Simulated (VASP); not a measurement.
Wanted: the native input for a VASP 6.6.1 run.

- Task: single point
- Functional: PBE
- Potentials or basis: VASP PAW PBE potentials, release 64 (Bi_d, Te)
- Cutoff: 500 eV
- k mesh: 8 × 8 × 6
- Occupations: gaussian, width 0.15 eV
- Spin: no spin polarisation
- Dipole correction: no
- Further INCAR settings: ALGO = Normal; EDIFF = 1e-06; NBANDS = 29

The structure of BiTe lies in POSCAR:

```
BiTe
1.0
   -2.4222948339     -1.3985125744     -3.3133448232
   -2.4222948339      4.1955377232      0.0000000000
    4.8445896678      2.7970251488     -3.3133448232
Bi Te
2 2
Direct
    0.5000000000      0.5000000000      1.0000000000
    1.0000000000      0.0000000000      0.5000000000
    0.5000000000      0.5000000000      0.5000000000
    1.0000000000      0.0000000000      1.0000000000
```

One way to write it, as run:

INCAR

```
SYSTEM = BiTe
PREC     = Accurate       ! precision mode
ENCUT    = 500            ! plane-wave cutoff, eV
EDIFF    = 1E-6           ! SCF threshold, eV
ISMEAR   = 0              ! smearing method
SIGMA    = 0.15           ! smearing width, eV
LREAL    = .FALSE.        ! projectors in reciprocal space
LASPH    = .TRUE.         ! aspherical terms in the spheres
NELM     = 120            ! most SCF steps
ALGO     = Normal         ! electronic algorithm
ISIF     = 2              ! what is computed and relaxed
LWAVE    = .FALSE.        ! write WAVECAR
LCHARG   = .FALSE.        ! write CHGCAR
GGA      = PE             ! functional
NBANDS   = 29             ! bands
GGA_COMPAT= .FALSE.
```

KPOINTS

```
regular mesh
0
G
  8 8 6
  0 0 0
```

Potentials or basis: VASP PAW PBE potentials, release 64 (Bi_d, Te).

Run with:

```console
$ cat potpaw_PBE.64/Bi_d/POTCAR potpaw_PBE.64/Te/POTCAR > POTCAR
$ mpirun -np 1 vasp_std > vasp.out
```

It gave:

```json
{"Pressure": "0.0 GPa", "Band gap on the k mesh": "zero (bands 21 and 22 overlap by 3.87 eV)"}
```

Caveat: spin-orbit coupling is left out, which moves the levels of the heavy elements.

Wall time 6.5 min on 1 thread of Oxide Virtual Turin-like Processor (shared host), peak memory 0.48 GiB.
